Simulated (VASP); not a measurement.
Write the native input for VASP 6.6.1 that does the following.

```
Task                   : single point
Functional             : PBEsol
Potentials or basis    : VASP PAW PBE potentials, release 64 (Pd, Pt, Au)
Cutoff                 : 500 eV
k mesh                 : 7 × 7 × 3
Occupations            : fermi-dirac, width 0.15 eV
Spin                   : no spin polarisation
Dipole correction      : no
Further INCAR settings : ALGO = Normal; EDIFF = 1e-06; NBANDS = 22
```

The structure of PdPtAu lies in POSCAR:

```
PdPtAu
1.0
    2.8495180000      0.0000000000      0.0000000000
   -1.4247590000      2.4677550000      0.0000000000
    0.0000000000      0.0000000000      6.9863810000
Pd Pt Au
1 1 1
Direct
    0.0000000000      0.0000000000      0.3379550000
    0.6666666667      0.3333333333      0.6590910000
    0.3333333333      0.6666666667      0.0029540000
```

These files were run (other wordings do the same):

INCAR

```
SYSTEM = PdPtAu
PREC = Accurate
ENCUT = 500
EDIFF = 1E-6
ISMEAR = -1
SIGMA = 0.15
LREAL = .FALSE.
LASPH = .TRUE.
NELM = 120
ALGO = Normal
ISIF = 2
LWAVE = .FALSE.
LCHARG = .FALSE.
GGA = PS
NBANDS = 22
GGA_COMPAT = .FALSE.
```

KPOINTS

```
regular mesh
0
G
  7 7 3
  0 0 0
```

Potentials or basis: VASP PAW PBE potentials, release 64 (Pd, Pt, Au).

Launch:

```sh
$ cat potpaw_PBE.64/Pd/POTCAR potpaw_PBE.64/Pt/POTCAR potpaw_PBE.64/Au/POTCAR > POTCAR
$ mpirun -np 1 vasp_std > vasp.out
```

It gave:

- Pressure: -10.4 GPa
- Largest force: 0.070 eV/Å

Caveat: the k points lie up to 0.36 Å⁻¹ apart; the PAW data sets were made with another functional, which shifts forces and pressure a little.

It took 24 s on 1 thread of Intel Xeon 6975P-C, with other jobs on the host, peak memory 0.19 GiB.
